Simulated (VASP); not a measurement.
Wanted: the native input for a VASP 6.6.1 run.

| Item | Value |
| --- | --- |
| Task | single point |
| Functional | PBEsol |
| Potentials or basis | VASP PAW PBE potentials, release 64 (Al, Cl) |
| Cutoff | 400 eV |
| k mesh | 3 × 3 × 1 |
| Occupations | gaussian, width 0.05 eV |
| Spin | no spin polarisation |
| Dipole correction | no |
| Further INCAR settings | ALGO = Normal; EDIFF = 1e-06; NBANDS = 34; NELMDL = -8 |

The structure of Al12Cl lies in POSCAR:

```
Al12Cl
1.0
    5.7275650000      0.0000000000      0.0000000000
    2.8637820000      4.9602170000      0.0000000000
    0.0000000000      0.0000000000     16.6765370000
Al Cl
12 1
Direct
    0.1666666208      0.1666667003      0.0599644878
    0.6666667081      0.1666667003      0.0599644878
    0.1666666712      0.6666665995      0.0599644878
    0.6666667585      0.6666665995      0.0599644878
   -0.1660150375      0.3348561162      0.1989237934
    0.3343270005      0.3342539248      0.1929894078
   -0.1660406430      0.8338862997      0.1991497995
    0.3349214813      0.8339159355      0.1989155782
    0.0009965193      0.0008832275      0.3327118214
    0.4885503779      0.0250706774      0.3344491125
    0.0252057224      0.4884298409      0.3344543295
    0.4886053404      0.4884977814      0.3342261646
    0.6694907716      0.6692685018      0.4426306853
```

These files were run (other wordings do the same):

INCAR

```
PREC = Accurate
ENCUT = 400
EDIFF = 1E-6
ISMEAR = 0
SIGMA = 0.05
LREAL = False
LASPH = True
NELM = 120
ALGO = Normal
ISIF = 2
LWAVE = False
LCHARG = False
GGA = PS
NBANDS = 34
GGA_COMPAT = False
NELMDL = -8
```

KPOINTS

```
Automatic mesh
0
Gamma
  3 3 1
```

Potentials or basis: VASP PAW PBE potentials, release 64 (Al, Cl).

Launch:

```console
$ cat potpaw_PBE.64/Al/POTCAR potpaw_PBE.64/Cl/POTCAR > POTCAR
$ mpirun -np 1 vasp_std > vasp.out
```

Results of the run:

```json
{
 "Largest force": "0.338 eV/Å",
 "Band gap on the k mesh": "zero (an odd number of electrons rules out a gap without spin polarisation)"
}
```

Caveat: the k points lie up to 0.42 Å⁻¹ apart, too coarse for converged energies and pressures of a metal; there is no dipole correction, which matters where the two faces differ; the PAW data sets were made with another functional, which shifts forces and pressure a little.

Wall time 3.7 min on 1 thread of Intel Xeon 8259CL, on a shared host, peak memory 0.42 GiB.
